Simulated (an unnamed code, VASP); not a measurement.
# One calculation of Bi, two programs

```
Bi
1.0
     4.40283    0.00000    0.00000
    -2.20142    3.81296    0.00000
     0.00000    0.00000   11.82900
Bi
2
Direct
  0.33333 0.66667 0.25000
  0.66667 0.33333 0.75000
```

Change from the starting cell: equal xx and yy strain of -3 %.

Alike in both runs: task single point; functional PBE; k mesh 9 × 9 × 3; occupations fermi-dirac, width 0.03 eV; no spin polarisation.

```csv
,VASP,unnamed code
version,VASP 6.6.1,unnamed code
potentials or method,"VASP PAW PBE potentials, release 64 (Bi_d), cutoff 520 eV","all-electron LAPW, scalar-relativistic"
```

|  | VASP | unnamed code | unnamed code less VASP |
| --- | --- | --- | --- |
| pressure (GPa) | -3.6 | -3.6 | +0.02 |
| traceless stress, the component that is largest in VASP (GPa) | 3.33 | 3.33 | +0.002 |

The unnamed code ran all-electron here, and VASP with PAW potentials.

Spin-orbit coupling is off throughout.

Cost of the runs:

|  | VASP | unnamed code |
| --- | --- | --- |
| wall time | not given | 6.8 s |
| run on | 1 core | 1 thread |
| processor | Intel Xeon Platinum 8488C (Sapphire Rapids) | Intel Xeon Platinum 8488C (Sapphire Rapids) |
| launch command | `mpirun -np 1 vasp_std > vasp.out` | `dft run input.yaml --threads 1 --pin off --max-ram 3072MiB --backend cpu --events-out ev --progress --plain --runs-dir out` |

Each time is that of a single run on a host shared with other jobs, which can slow it. A time includes anything else that the run computed. The unnamed code was a development build. These times show the scale of the cost.
